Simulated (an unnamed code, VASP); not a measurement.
## Two plane-wave programs on Rb

The input INCAR:

```
SYSTEM = Rb
ALGO = Normal
EDIFF = 1E-6
EDIFFG = -0.01
ENCUT = 600
GGA = RP
IBRION = 2
ISIF = 3
ISMEAR = -1
LASPH = .True.
LCHARG = .False.
LREAL = .False.
LWAVE = .False.
NELM = 100
NSW = 80
PREC = Accurate
SIGMA = 0.1
```

Contents of KPOINTS:

```
k-points
0
Gamma
  3 3 3
  0 0 0
```

The input POSCAR:

```
Rb
1.0
    8.8656348752      0.0000000000      0.0000000000
    0.0000000000      8.8656348752      0.0000000000
    0.0000000000      0.0000000000      8.8656348752
Rb
8
Direct
    0.0000000000      0.0000000000      0.0000000000
    0.5000000000      0.5000000000      0.5000000000
    0.2500000000      0.0000000000      0.5000000000
    0.7500000000      0.0000000000      0.5000000000
    0.5000000000      0.2500000000      0.0000000000
    0.5000000000      0.7500000000      0.0000000000
    0.0000000000      0.5000000000      0.2500000000
    0.0000000000      0.5000000000      0.7500000000
```

Input for the unnamed code:

```yaml
crystal:
  lattice:
    - [8.8656348752, 0.0, 0.0]
    - [0.0, 8.8656348752, 0.0]
    - [0.0, 0.0, 8.8656348752]
  atoms:
    - { symbol: Rb, position: [0.0, 0.0, 0.0] }
    - { symbol: Rb, position: [0.5, 0.5, 0.5] }
    - { symbol: Rb, position: [0.25, 0.0, 0.5] }
    - { symbol: Rb, position: [0.75, 0.0, 0.5] }
    - { symbol: Rb, position: [0.5, 0.25, 0.0] }
    - { symbol: Rb, position: [0.5, 0.75, 0.0] }
    - { symbol: Rb, position: [0.0, 0.5, 0.25] }
    - { symbol: Rb, position: [0.0, 0.5, 0.75] }
hamiltonian:
  xc: rpbe
  pseudopotentials:
    kind: paw
    paw:
      Rb: "pseudopotentials/Rb.paw"
basis:
  ecutwfc: 420
  fft_grid_basis: typed
kpoints:
  mp_grid: { grid: [3, 3, 3], shift: [0, 0, 0] }
magnetization:
  spin_polarized: false
scf:
  occupations: { method: fermi_dirac, width: 0.1 }
relax:
  max_steps: 60
  f_tol: 0.01
  cell: {}
```

Alike in both runs: task relaxation of cell and atoms; functional RPBE; k mesh 3 × 3 × 3; occupations fermi-dirac, width 0.1 eV; no spin polarisation.

```csv
,VASP,unnamed code
version,VASP 6.6.1,unnamed code
potentials or method,"VASP PAW PBE potentials, release 64 (Rb_sv), cutoff 600 eV","plane waves (420 eV) with PAW, scalar-relativistic"
valence electrons in the cell,72,72
```

The unnamed code gave:

```
relaxed volume (Å³/atom)                                     : 101.95
relaxed cell length with the largest relative difference (Å) : 9.343
```

**Question.** Estimate VASP's values.

**Answer.** Relaxed volume (Å³/atom): 102.13; relaxed cell length with the largest relative difference (Å): 9.349.

VASP's potentials were made for PBE, not for RPBE.

Noted on VASP's run: the volume moved by over 15 %.

How long it took:

- unnamed code: 11 s of wall time on 4 threads of an Arm Neoverse V1, started by `dft run input.yaml --threads 4 --pin off --max-ram 8192MiB --backend cpu --events-out ev --progress --plain --runs-dir out`.

Each time is that of a single run on a host shared with other jobs, which can slow it. The unnamed code's time covers its whole relaxation, of 5 steps. The unnamed code was a development build.
